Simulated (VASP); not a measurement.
Here is a VASP 6.6.1 calculation.

File INCAR:

```
SYSTEM = Si2P
  ALGO = Normal
  EDIFF = 1E-6
  ENCUT = 500
  GGA = PE
  GGA_COMPAT = .False.
  ISIF = 2
  ISMEAR = 0
  LASPH = .True.
  LCHARG = .False.
  LREAL = .False.
  LWAVE = .False.
  NBANDS = 14
  NELM = 120
  PREC = Accurate
  SIGMA = 0.2
```

KPOINTS

```
k-points
0
Gamma
  5 5 6
  0 0 0
```

The input POSCAR:

```
Si2P
1.0
    2.5008721255     -2.7266339103      0.0000000000
    2.5008721255      2.7266339103      0.0000000000
    0.0000000000      0.0000000000      3.6145468791
Si P
2 1
Direct
    0.0000000000      0.5000000000      0.5000000000
    0.5000000000      0.0000000000      0.5000000000
    0.5000000000      0.5000000000      0.0000000000
```

Potentials or basis: VASP PAW PBE potentials, release 64 (Si, P).

The run is started by

```bash
$ cat potpaw_PBE.64/Si/POTCAR potpaw_PBE.64/P/POTCAR > POTCAR
$ mpirun -np 1 vasp_std > vasp.out
```

What does it give for the band gap on the k mesh?

Zero (an odd number of electrons rules out a gap without spin polarisation).

Predict the pressure.

0.3 GPa.

Stress tensor (GPa, compression positive):
```
0.51 0.00 0.00
0.00 0.22 0.00
0.00 0.00 0.02
```

Caveat: an odd number of electrons without spin polarisation forces a metal; a magnetic or distorted state may lie lower.

The PBE single point behind this (3 atoms in its input) needed 14 s on one MPI rank of Intel Xeon (Emerald Rapids). The host was shared with other jobs.
